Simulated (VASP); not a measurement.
A run of VASP 6.6.1 is set up as follows.

File INCAR:

```
PREC = Accurate
ENCUT = 520
EDIFF = 1E-7
ISMEAR = 0
SIGMA = 0.05
LREAL = F
LASPH = T
NELM = 100
ALGO = Normal
ISIF = 2
LWAVE = F
LCHARG = F
GGA = PE
NBANDS = 14
```

Contents of KPOINTS:

```
Automatic mesh
0
Gamma
  12 12 12
```

Contents of POSCAR:

```
AsPt
1.0
    0.0000000000      2.8551411885      2.8551411885
    2.8129469837      0.0421942048      2.8129469837
    2.8129469837      2.8129469837      0.0421942048
Pt As
1 1
Direct
    0.0000000000      0.0000000000      0.0000000000
    0.2500000000      0.2500000000      0.2500000000
```

Potentials or basis: VASP PAW PBE potentials, release 64 (Pt, As).

Launch:

```bash
$ cat potpaw_PBE.64/Pt/POTCAR potpaw_PBE.64/As/POTCAR > POTCAR
$ mpirun -np 1 vasp_std > vasp.out
```

(1) Estimate the pressure.

(2) Estimate the largest force.

(3) What does it give for the band gap on the k mesh?

Results:

(1) 0.1 GPa.

(2) 0.340 eV/Å.

(3) zero (an odd number of electrons rules out a gap without spin polarisation).

Caveat: spin-orbit coupling is left out, which moves the levels of the heavy elements.

Time and hardware: the PBE single point behind this (2 atoms in its input) needed 75 s of wall time on one MPI rank of Intel Xeon 6975P-C (Granite Rapids). The host was shared with other jobs, which can slow a run.
